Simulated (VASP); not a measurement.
Wanted: the native input for a VASP 6.6.1 run.

* Task: relaxation of shape and atoms at fixed volume
* Functional: PBE
* Potentials or basis: VASP PAW PBE potentials, release 64 (Pt, Se, S)
* Cutoff: 500 eV
* k mesh: 12 × 12 × 2
* Occupations: gaussian, width 0.02 eV
* Spin: no spin polarisation
* Dipole correction: no
* Further INCAR settings: ALGO = Normal; EDIFF = 1e-07; IBRION = 2; EDIFFG = -0.01; NSW = 50; ISIF = 4

The structure of PtSeS4 lies in POSCAR:

```
PtSeS4
1.0
    3.5406782118      0.0000000000      0.0000000000
   -1.7703391059      3.0663172780      0.0000000000
    0.0000000000      0.0000000000     12.4826038699
Pt Se S
1 1 4
Direct
    0.0000000000      0.0000000000      0.5000000000
    0.0000000000      0.0000000000      0.0000000000
    0.6666666667      0.3333333333      0.5972097052
    0.6666666667      0.3333333333      0.1160236584
    0.3333333333      0.6666666667      0.8839763416
    0.3333333333      0.6666666667      0.4027902948
```

These files were run (other wordings do the same):

INCAR

```
SYSTEM = PtSeS4
PREC = Accurate
ENCUT = 500
EDIFF = 1E-7
ISMEAR = 0
SIGMA = 0.02
LREAL = .False.
LASPH = .True.
NELM = 120
ALGO = Normal
ISIF = 4
LWAVE = .False.
LCHARG = .False.
GGA = PE
IBRION = 2
NSW = 50
EDIFFG = -0.01
GGA_COMPAT = .False.
NELMIN = 4
```

KPOINTS

```
regular mesh
0
Gamma
  12 12 2
  0 0 0
```

Potentials or basis: VASP PAW PBE potentials, release 64 (Pt, Se, S).

Command:

```bash
$ cat potpaw_PBE.64/Pt/POTCAR potpaw_PBE.64/Se/POTCAR potpaw_PBE.64/S/POTCAR > POTCAR
$ mpirun -np 1 vasp_std > vasp.out
```

It gave:

```json
{
  "Energy gained by relaxing": "4.9 meV/atom",
  "Ionic steps": "8",
  "Pressure after relaxing": "0.2 GPa",
  "Band gap on the k mesh": "0.86 eV (least direct gap 1.32 eV)"
}
```

Caveat: spin-orbit coupling is left out, which moves the levels of the heavy elements; this functional lacks dispersion, which binds layers or chains, so the pressure and a relaxed spacing across them are unreliable.

Run time: 13 min on 1 thread of Oxide Virtual Turin-like Processor, with other jobs on the host, peak memory 0.3 GiB.
